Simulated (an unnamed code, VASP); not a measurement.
B3H4NO5 in VASP and in the unnamed code

```
B H N O
1.0
     4.88185   -4.40329    0.00000
     4.88185    4.40329    0.00000
    -2.15754    0.00000    8.97975
B H N O
12 16 4 20
Direct
  0.79418 0.79769 0.26730
  0.20231 0.20582 0.23270
  0.20582 0.20231 0.73270
  0.79769 0.79418 0.76730
  0.43168 0.92221 0.31882
  0.07779 0.56832 0.18118
  0.56832 0.07779 0.68118
  0.92221 0.43168 0.81882
  0.11320 0.03297 0.43314
  0.96703 0.88680 0.06686
  0.88680 0.96703 0.56686
  0.03297 0.11320 0.93314
  0.63945 0.14558 0.10920
  0.85442 0.36055 0.39080
  0.36055 0.85442 0.89080
  0.14558 0.63945 0.60920
  0.67864 0.30916 0.99789
  0.69084 0.32136 0.50211
  0.32136 0.69084 0.00211
  0.30916 0.67864 0.49789
  0.50401 0.37632 0.12261
  0.62368 0.49599 0.37739
  0.49599 0.62368 0.87739
  0.37632 0.50401 0.62261
  0.44714 0.20095 0.97492
  0.79905 0.55286 0.52508
  0.55286 0.79905 0.02508
  0.20095 0.44714 0.47492
  0.56928 0.26224 0.05109
  0.73776 0.43072 0.44891
  0.43072 0.73776 0.94891
  0.26224 0.56928 0.55109
  0.90914 0.92657 0.40374
  0.07343 0.09086 0.09626
  0.09086 0.07343 0.59626
  0.92657 0.90914 0.90374
  0.78867 0.89879 0.13720
  0.10121 0.21133 0.36280
  0.21133 0.10121 0.86280
  0.89879 0.78867 0.63720
  0.40654 0.09392 0.25230
  0.90608 0.59346 0.24770
  0.59346 0.90608 0.74770
  0.09392 0.40654 0.75230
  0.59103 0.77424 0.30072
  0.22576 0.40897 0.19928
  0.40897 0.22576 0.69928
  0.77424 0.59103 0.80072
  0.28944 0.88925 0.40531
  0.11075 0.71056 0.09469
  0.71056 0.11075 0.59469
  0.88925 0.28944 0.90531
```

Alike in both runs: task electric field gradients; functional PBE; k mesh 4 × 4 × 3; occupations fermi-dirac, width 0.02 eV; no spin polarisation.

|  | VASP | unnamed code |
| --- | --- | --- |
| version | VASP 6.6.1 | unnamed code |
| potentials or method | VASP PAW PBE potentials, release 64 (B, H, N, O) | plane-wave PAW, scalar-relativistic |
| plane-wave cutoff (eV) | 520 | 420 |
| valence electrons in the cell | 192 | 192 |

```tsv
	VASP	unnamed code	unnamed code less VASP
gap on the k mesh at the Fermi level (eV)	5.99	5.98	-0.014
pressure (GPa)	4.7	4.6	-0.16
traceless stress, the component that is largest in VASP (GPa)	-0.68	-0.43	+0.248
rms of the force components (eV/Å)	0.124	0.124	-0.0007
size of Vzz on the site where it differs most (V/Å²)	31.2	24.1	-7.08
```

Atom by atom the forces differ by 0.017 eV/Å (rms over components).

Cost of the runs:

- unnamed code: 170 s of wall time on 1 thread of an Arm Neoverse V1, started by `dft run input.yaml --threads 1 --pin off --max-ram 3072MiB --backend cpu --events-out ev --progress --plain --runs-dir out`.

Each time is that of a single run on a shared host, so it is rough. A time includes anything else that the run computed. The unnamed code was a development build.
